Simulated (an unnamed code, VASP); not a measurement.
# Co: VASP beside the unnamed code

```
Co
1.0
     2.58834    0.00000    0.00000
    -1.29417    2.24157    0.00000
     0.00000    0.00000    4.20128
Co
2
Direct
  0.33333 0.66667 0.25000
  0.66667 0.33333 0.75000
```

Alike in both runs: task single point; functional revPBE; k mesh 13 × 13 × 7; occupations fermi-dirac, width 0.3 eV; collinear spin.

```csv
,VASP,unnamed code
version,VASP 6.6.1,unnamed code
potentials or method,"VASP PAW PBE potentials, release 64 (Co), cutoff 520 eV","plane waves, PAW"
valence electrons in the cell,18,34
```

```csv
,VASP,unnamed code,unnamed code less VASP
net moment per atom (μB),1.60,1.61,+0.015
size of the moment on the site where the two differ most (μB),1.63,1.69,+0.054
```

VASP's potentials were made for PBE, not for revPBE. Site moments also hang on the region over which each program counts them. With one functional, cell and mesh, what is left measures potentials, basis and numerics. VASP's potentials hold 18 valence electrons a cell and the unnamed code's 34, so a difference there can come from the potentials and not from the codes. The unnamed code's warnings: given moment on shells.
